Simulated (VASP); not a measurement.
# Zr (Fd-3m) in VASP: a series of runs

Zr is run at these levels: LDA, r2SCAN; tasks: relaxation of cell and atoms, single point.

Program: VASP 6.6.1. These are calculated values, not measurements. Logs are shortened: lines on timing, memory, paths and dates and some standing lists are left out, and cuts for length are marked.

## Step 1: The cell of the first run

The structure is cubic, space group Fd-3m (No. 227). Conventional cell: a = 6.017 Å, b = 6.017 Å, c = 6.017 Å, α = 90.00°, β = 90.00°, γ = 90.00°. Within 3.4 Å of Zr (site symmetry -43m) lie 4 Zr at 2.61 Å.

This isn't the form of Zr at room conditions, which is hcp.

## Step 2: Relaxation of cell and atoms, LDA

Input file INCAR:

```
SYSTEM = Zr
PREC = Accurate
ENCUT = 500
EDIFF = 1E-7
ISMEAR = -1
SIGMA = 0.08
LREAL = .FALSE.
LASPH = .TRUE.
NELM = 120
ALGO = Normal
ISIF = 3
LWAVE = .FALSE.
LCHARG = .FALSE.
IBRION = 2
NSW = 60
EDIFFG = -0.005
GGA_COMPAT = .FALSE.
NELMIN = 4
```

Input file KPOINTS:

```
Automatic mesh
0
G
  12 12 12
  0 0 0
```

Input file POSCAR:

```
Zr
1.0
    0.0000000000      3.0084944440      3.0084944440
    3.0084944440      0.0000000000      3.0084944440
    3.0084944440      3.0084944440      0.0000000000
Zr
2
Direct
   -0.1250000000     -0.1250000000     -0.1250000000
    0.1250000000      0.1250000000      0.1250000000
```

Potentials or basis: VASP PAW LDA potentials, release 64 (Zr_sv).

On the command line:

```
> cat potpaw_LDA.64/Zr_sv/POTCAR > POTCAR
> mpirun -np 1 vasp_std > vasp.out
```

OUTCAR:

```text
SYSTEM = Zr
   PREC = Accurate
   ENCUT = 500
   EDIFF = 1E-7
   ISMEAR = -1
   LREAL = .FALSE.
   LASPH = .TRUE.
   NELM = 120
   ISIF = 3
   IBRION = 2
   NSW = 60
   EDIFFG = -0.005
   NELMIN = 4

 ion  position               nearest neighbor table
   1  0.875  0.875  0.875-   2 2.61   2 2.61   2 2.61   2 2.61
   2  0.125  0.125  0.125-   1 2.61   1 2.61   1 2.61   1 2.61

  LATTYP: Found a face centered cubic cell.
 ALAT       =     6.0169888880

  Lattice vectors:

 A1 = (   0.0000000000,   3.0084944440,   3.0084944440)
 A2 = (   3.0084944440,   0.0000000000,   3.0084944440)
 A3 = (   3.0084944440,   3.0084944440,   0.0000000000)

Analysis of symmetry for initial positions (statically):
=====================================================================
 Subroutine PRICEL returns:
 Original cell was already a primitive cell.

 Routine SETGRP: Setting up the symmetry group for a
 face centered cubic supercell.

 Subroutine GETGRP returns: Found 48 space group operations
 (whereof 12 operations were pure point group operations)
 out of a pool of 48 trial point group operations.

The static configuration has the point symmetry D_3d.
 The point group associated with its full space group is O_h .

Analysis of symmetry for dynamics (positions and initial velocities):
=====================================================================
 Subroutine PRICEL returns:
 Original cell was already a primitive cell.

 Routine SETGRP: Setting up the symmetry group for a
 face centered cubic supercell.

 Subroutine GETGRP returns: Found 48 space group operations
 (whereof 12 operations were pure point group operations)
 out of a pool of 48 trial point group operations.

The dynamic configuration has the point symmetry D_3d.
 The point group associated with its full space group is O_h .

 Subroutine INISYM returns: Found 48 space group operations
 (whereof 12 operations are pure point group operations),
 and found     1 'primitive' translations

----------------------------------------------------------------------------------------

                                     Primitive cell

  volume of cell :      54.4600

  direct lattice vectors                    reciprocal lattice vectors
     0.000000000  3.008494444  3.008494444    -0.166196086  0.166196086  0.166196086
[... 94 lines left out ...]
   POTIM  = 0.5000    time-step for ionic-motion
   TEBEG  =    0.0;   TEEND  =   0.0 temperature during run
   PSTRESS=    0.0 pullay stress
   NELECT =      24.0000    total number of electrons
   NUPDOWN=      -1.0000    fix difference up-down
   EMIN   =  10.00;   EMAX   =-10.00  energy-range for DOS
   EFERMI =   0.00;   METHOD = LEGACY
   ISMEAR =    -1;   SIGMA  =   0.08  broadening in eV -4-tet -1-fermi 0-gaus
   EFERMI_NEDOS =   21; number of points for ismear=-14 and -15
   IALGO  =     38    algorithm
   IMIX   =      4    mixing-type and parameters
     AMIX     =   0.40;   BMIX     =  1.00
     AMIX_MAG =   1.60;   BMIX_MAG =  1.00
  volume/ion in A,a.u.               =      27.23       183.76
  Fermi-wavevector in a.u.,A,eV,Ry     =   1.245813  2.354244 21.116907  1.552049
  Thomas-Fermi vector in A             =   2.380018
   LORBIT       =      0    0 simple, 1 ext, 2 COOP (PROOUT), +10 PAW based schemes
   GGA     = CA    functional components
   LHFCALC =     F    Hartree Fock is set to
   AEXX    =    0.0000 exact exchange contribution
   IVDW    =     0    specifies the selected vdW correction
   LEPSILON=     F    determine dielectric tensor
   LRPA    =     F    only Hartree local field effects (RPA)
 conjugate gradient relaxation of ions
 non-spin polarized calculation
  energy-cutoff  :      500.00
  volume of cell :       54.46
 maximum number of plane-waves:      1411
   NGX = 15   NGY = 15   NGZ = 15

--------------------------------------- Ionic step        1  -------------------------------------------

 number of electron      24.0000000 magnetization

 Free energy of the ion-electron system (eV)
  ---------------------------------------------------
  ext. energy  EPLUGINS =         0.00000000
  ---------------------------------------------------
  free energy    TOTEN  =       -13.88026121 eV

  energy without entropy =      -13.78626175  energy(sigma->0) =      -13.83326148

------------------------ aborting loop because EDIFF is reached ----------------------------------------

  FORCE on cell =-STRESS in cart. coord.  units (eV):
  Direction    XX          YY          ZZ          XY          YZ          ZX
  --------------------------------------------------------------------------------------
  -------------------------------------------------------------------------------------
  Total        0.3028606      0.3028606      0.3028606     -0.0000000      0.0000000      0.0000000
  in kB        8.9099591      8.9099591      8.9099591     -0.0000000      0.0000000      0.0000000
  external PRESSURE =       8.9099591 kB  Pullay stress =       0.0000000 kB
[... 59 lines left out ...]
--------------------------------------- Ionic step        3  -------------------------------------------

 number of electron      24.0000000 magnetization

 Free energy of the ion-electron system (eV)
  ---------------------------------------------------
  ext. energy  EPLUGINS =         0.00000000
  ---------------------------------------------------
  free energy    TOTEN  =       -13.88339074 eV

  energy without entropy =      -13.78866147  energy(sigma->0) =      -13.83602611

 E-fermi :   6.3330     XC(G=0): -10.1773

 val. band max:        6.3324719613   @ k =  -0.3333   0.5000   0.1667
 cond. band min:       6.3420786509   @ k =  -0.4167   0.0833   0.0000
 fundamental gap:      0.0096066895
 Fermi energy:         6.3329976857

 k-point     1 :       0.0000    0.0000    0.0000
  band No.  band energies     occupation
      1     -42.3047      2.00000
      2     -41.4854      2.00000
      3     -20.8438      2.00000
      4     -20.8438      2.00000
      5     -20.8438      2.00000
      6     -19.5665      2.00000
[... 433 lines left out ...]
      3     -21.1277      2.00000
      4     -21.0303      2.00000
      5     -20.6644      2.00000
      6     -19.7288      2.00000
[... 8 lines left out ...]
     15       7.7722      0.00000
     16       9.1795      0.00000

 [... further k-points ...]

------------------------ aborting loop because EDIFF is reached ----------------------------------------

  FORCE on cell =-STRESS in cart. coord.  units (eV):
  Direction    XX          YY          ZZ          XY          YZ          ZX
  --------------------------------------------------------------------------------------
  -------------------------------------------------------------------------------------
  Total       -0.0015587     -0.0015587     -0.0015587     -0.0000000     -0.0000000      0.0000000
  in kB       -0.0449128     -0.0449128     -0.0449128     -0.0000000     -0.0000000      0.0000000
  external PRESSURE =      -0.0449128 kB  Pullay stress =       0.0000000 kB
[... 17 lines left out ...]
  FREE ENERGIE OF THE ION-ELECTRON SYSTEM (eV)
  ---------------------------------------------------
  free  energy   TOTEN  =       -13.8833907417 eV

  energy  without entropy=      -13.7886614717  energy(sigma->0) =      -13.83602611

 reached required accuracy - stopping structural energy minimisation
```

OSZICAR:

```text
N       E                     dE             d eps       ncg     rms          rms(c)
DAV:   1     0.220337189787E+03    0.22034E+03   -0.13159E+04  2304   0.141E+03
DAV:   2     0.191849170624E-01   -0.22032E+03   -0.21850E+03  2968   0.404E+02
DAV:   3    -0.137498626324E+02   -0.13769E+02   -0.13492E+02  4440   0.749E+01
[... 24 lines left out ...]
DAV:   2    -0.138834139240E+02    0.28940E-03   -0.10354E-03  3264   0.273E-01    0.490E-02
DAV:   3    -0.138833778612E+02    0.36063E-04   -0.28515E-04  3592   0.118E-01    0.294E-02
DAV:   4    -0.138833844553E+02   -0.65941E-05   -0.14628E-05  3224   0.221E-02    0.145E-02
DAV:   5    -0.138833907599E+02   -0.63046E-05   -0.16636E-05  3512   0.231E-02    0.617E-03
DAV:   6    -0.138833907417E+02    0.18148E-07   -0.59842E-07  2584   0.770E-03
   3 F= -.13883391E+02 E0= -.13836026E+02  d E =-.312953E-02
```

Run time: 1.8 min. Hardware: 1 thread of Intel Xeon 8481C, shared host; peak memory 0.19 GiB.

Results:

```
Free energy                           : -13.8834 eV
Relaxed volume                        : 27.80 Å³/atom
Relaxed cell                          : a = 4.284 Å, b = 4.284 Å, c = 4.284 Å, α = 60.00°, β = 60.00°, γ = 60.00°
Space group after relaxing (to 0.1 Å) : Fd-3m (No. 227)
Energy gained by relaxing             : 1.6 meV/atom
Ionic steps                           : 3
Pressure after relaxing               : 0.0 GPa
Band gap on the k mesh                : zero (bands 12 and 13 overlap by 0.34 eV)
```

The path:
```csv
step,energy change (eV),largest force (eV/Å),pressure (GPa),volume (Å³)
1,0.0000,0.0000,0.89,54.46
2,-0.0031,0.0000,-0.04,55.66
3,-0.0031,0.0000,0.00,55.60
```

Final structure:
```cif
data_structure
_symmetry_space_group_name_H-M 'P 1'
_symmetry_Int_Tables_number 1
_cell_length_a 4.2842
_cell_length_b 4.2842
_cell_length_c 4.2842
_cell_angle_alpha 60.000
_cell_angle_beta 60.000
_cell_angle_gamma 60.000
_cell_volume 55.60
loop_
_atom_site_label
_atom_site_type_symbol
_atom_site_fract_x
_atom_site_fract_y
_atom_site_fract_z
_atom_site_occupancy
Zr1 Zr 0.87500 0.87500 0.87500 1
Zr2 Zr 0.12500 0.12500 0.12500 1
```

## Step 3: Single point, LDA (16.06 Å³/atom)

This run uses another cell than the first one, of 16.06 Å³/atom.

Input file INCAR:

```
SYSTEM = Zr
PREC     = Accurate       ! precision mode
ENCUT    = 500            ! plane-wave cutoff, eV
EDIFF    = 1E-6           ! SCF threshold, eV
ISMEAR   = -1             ! smearing method
SIGMA    = 0.08           ! smearing width, eV
LREAL    = .False.        ! projectors in reciprocal space
LASPH    = .True.         ! aspherical terms in the spheres
NELM     = 120            ! most SCF steps
ALGO     = Normal         ! electronic algorithm
ISIF     = 2              ! what is computed and relaxed
LWAVE    = .False.        ! write WAVECAR
LCHARG   = .True.         ! write CHGCAR
LELF     = .True.         ! ELF
LVHAR    = .True.       
NBANDS   = 19             ! bands
GGA_COMPAT= .False.
```

Input file KPOINTS:

```
Automatic mesh
0
Gamma
  12 12 12
  0 0 0
```

Input file POSCAR:

```
Zr
1.0
    0.0000000000      2.5227812419      2.5227812419
    2.5227812419      0.0000000000      2.5227812419
    2.5227812419      2.5227812419      0.0000000000
Zr
2
Direct
   -0.1250000000     -0.1250000000     -0.1250000000
    0.1250000000      0.1250000000      0.1250000000
```

Potentials or basis: VASP PAW LDA potentials, release 64 (Zr_sv).

On the command line:

```
> cat potpaw_LDA.64/Zr_sv/POTCAR > POTCAR
> mpirun -np 1 vasp_std > vasp.out
```

Run time: 31 s. Hardware: 1 thread of Intel Xeon 8481C, shared host; peak memory 0.16 GiB.

The run converged. Its results:

```yaml
Free_energy: -10.4264 eV
Pressure: 84.3 GPa
Band_gap_on_the_k_mesh: zero (bands 12 and 13 overlap by 2.98 eV)
```

Levels at points of the mesh, in eV from the Fermi level:
| k point | band 8 | band 9 | band 10 | band 11 | band 12 | band 13 | band 14 | band 15 | band 16 | band 17 |
| --- | --- | --- | --- | --- | --- | --- | --- | --- | --- | --- |
| (0.00, 0.00, 0.00) | -25.29 | -5.32 | -3.30 | -3.30 | -0.05 | -0.05 | -0.05 | 4.49 | 4.49 | 4.49 |
| (0.50, 0.00, 0.00) | -24.46 | -3.55 | -2.79 | -2.79 | -1.36 | -1.32 | -1.32 | 3.46 | 6.47 | 6.47 |
| (0.50, 0.50, 0.00) | -23.63 | -4.85 | -4.85 | -1.33 | -1.33 | 1.42 | 1.42 | 4.18 | 4.18 | 8.35 |

Caveat: the cell stands under pressure.

(Continued in part 2 of 2.)
